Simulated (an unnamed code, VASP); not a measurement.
**MgSe: VASP beside the unnamed code**

```
Mg Se
1.0
     4.19870    0.00000    0.00000
     0.00000    5.93786    0.00000
     0.00000    0.00000    4.19870
Mg Se
2 2
Direct
  0.00000 0.00000 0.00000
  0.50000 0.50000 0.50000
  0.00000 0.25000 0.50000
  0.50000 0.75000 0.00000
```

Alike in both runs: task single point; functional PBEsol; k mesh 6 × 4 × 6; occupations gaussian, width 0.02 eV; no spin polarisation.

|  | VASP | unnamed code |
| --- | --- | --- |
| version | VASP 6.6.1 | unnamed code |
| potentials or method | VASP PAW PBE potentials, release 64 (Mg, Se), cutoff 600 eV | scalar-relativistic, plane waves, PAW |
| valence electrons in the cell | 16 | 52 |

|  | VASP | unnamed code | unnamed code less VASP |
| --- | --- | --- | --- |
| gap on the k mesh at the Fermi level (eV) | 2.52 | 2.52 | -0.003 |
| least direct gap on the mesh (eV) | 2.52 | 2.52 | -0.003 |
| pressure (GPa) | 0.0 | 0.0 | 0.00 |

VASP's potentials were made for PBE, not for PBEsol. The functional is the same, so the differences come from potentials, cutoffs and numerics. VASP's potentials hold 16 valence electrons a cell and the unnamed code's 52, so a difference there can come from the potentials and not from the codes.

How long it took:

|  | VASP | unnamed code |
| --- | --- | --- |
| wall time | not given | 2.1 s |
| run on | 1 core | 4 threads |
| processor | Intel Xeon 8259CL | Intel Xeon 6975P-C (Granite Rapids) |
| launch command | `mpirun -np 1 vasp_std > vasp.out` | `dft run input.yaml --threads 4 --pin off --max-ram 10240MiB --backend cpu --events-out ev --progress --plain --runs-dir out` |

Each time is that of a single run on a shared host, so it is rough. A run may also have computed things that aren't shown. The unnamed code was a development build. These times show the scale of the cost.
